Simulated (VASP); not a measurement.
**Ge: single point with PBE**

Ge:

```
Ge
1.0
     4.13251    0.00000    0.00000
     0.00000    5.84425    0.00000
     0.00000    0.00000    4.02785
Ge
4
Direct
  0.00000 0.00000 0.00000
  0.50000 0.25000 0.00000
  0.50000 0.50000 0.50000
  0.00000 0.75000 0.50000
```

```yaml
Program: VASP 6.6.1
Task: single point
Functional: PBE
Potentials_or_basis: VASP PAW PBE potentials, release 64 (Ge_d)
Cutoff: 500 eV
k_mesh: 4 × 4 × 4
Occupations: gaussian, width 0.1 eV
Spin: no spin polarisation
```

| Item | Value |
| --- | --- |
| Pressure | -0.6 GPa |
| Largest force | 0.206 eV/Å |
| Band gap on the k mesh | zero (bands 28 and 29 overlap by 0.13 eV) |

Forces on the atoms (eV/Å):
```
Ge   0.000  0.206  0.000
Ge   0.000 -0.206  0.000
Ge   0.000  0.206  0.000
Ge   0.000 -0.206  0.000
```

Stress tensor (GPa, compression positive):
```
-1.37  0.00  0.00
 0.00 -2.15  0.00
 0.00  0.00  1.69
```

Levels at points of the mesh, in eV from the Fermi level:
| k point | band 24 | band 25 | band 26 | band 27 | band 28 | band 29 | band 30 | band 31 | band 32 | band 33 |
| --- | --- | --- | --- | --- | --- | --- | --- | --- | --- | --- |
| (0.00, 0.00, 0.00) | -2.81 | -2.58 | -0.54 | 0.01 | 0.10 | 0.13 | 0.84 | 1.12 | 2.39 | 2.65 |
| (0.50, 0.00, 0.00) | -6.27 | -3.53 | -3.53 | -1.20 | -1.20 | 2.08 | 2.08 | 4.82 | 4.82 | 4.93 |
| (0.00, 0.50, 0.00) | -4.72 | -1.84 | -1.84 | -1.65 | -1.65 | 1.22 | 1.22 | 2.62 | 2.62 | 5.57 |
| (0.50, 0.50, 0.00) | -7.16 | -1.21 | -1.21 | -1.12 | -1.12 | 0.14 | 0.14 | 3.69 | 3.69 | 3.96 |
| (0.00, 0.00, 0.50) | -6.41 | -3.50 | -3.50 | -1.29 | -1.29 | 1.82 | 1.82 | 4.57 | 4.57 | 4.83 |
| (0.50, 0.00, 0.50) | -8.53 | -2.78 | -2.78 | -2.78 | -2.78 | 0.88 | 0.88 | 0.88 | 0.88 | 8.97 |
| (0.00, 0.50, 0.50) | -7.26 | -1.34 | -1.34 | -1.21 | -1.21 | -0.03 | -0.03 | 3.68 | 3.68 | 3.81 |
| (0.50, 0.50, 0.50) | -8.46 | -3.50 | -3.50 | -3.50 | -3.50 | 4.01 | 4.01 | 4.01 | 4.01 | 4.66 |

Run time: 96 s on 1 thread of Intel Xeon 8481C, on a shared host, peak memory 0.22 GiB.

Caveat: the k points lie up to 0.39 Å⁻¹ apart; semilocal functionals underestimate gaps, and a narrow one can read as zero.
